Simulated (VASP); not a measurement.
CsTl, 2 atoms in the cell. Symmetry: Pm-3m, No. 221, cubic system. The conventional cell has a = 4.687 Å, b = 4.687 Å, c = 4.687 Å, α = 90.00°, β = 90.00°, γ = 90.00°. Cs (site symmetry m-3m) has 8 Tl at 4.06 Å and 6 Cs at 4.69 Å within 5.3 Å. Within 5.3 Å of Tl (site symmetry m-3m) lie 8 Cs at 4.06 Å and 6 Tl at 4.69 Å. 

* Program: VASP 6.6.1
* Task: vibrations by perturbation theory
* Functional: PBE
* Potentials or basis: VASP PAW PBE potentials, release 64 (Cs_sv, Tl_d)
* Cutoff: 520 eV
* k mesh: 12 × 12 × 12
* Occupations: fermi-dirac, width 0.15 eV
* Spin: no spin polarisation
* Dipole correction: no
* Further INCAR settings: ALGO = Normal; EDIFF = 1e-08; IBRION = 8; NSW = 1

Potentials or basis: VASP PAW PBE potentials, release 64 (Cs_sv, Tl_d).

Command:

```bash
$ cat potpaw_PBE.64/Cs_sv/POTCAR potpaw_PBE.64/Tl_d/POTCAR > POTCAR
$ mpirun -np 1 vasp_std > vasp.out
```

Hardware: 1 thread of Intel(R) Xeon(R) Platinum 8488C (Sapphire Rapids), with other jobs on the host.

Question: Estimate the wall time of this run.

Answer: Run time: 5.8 min on 1 thread of Intel(R) Xeon(R) Platinum 8488C (Sapphire Rapids), on a shared host, peak memory 0.75 GiB. Counts: scf iterations 42, k points 84.
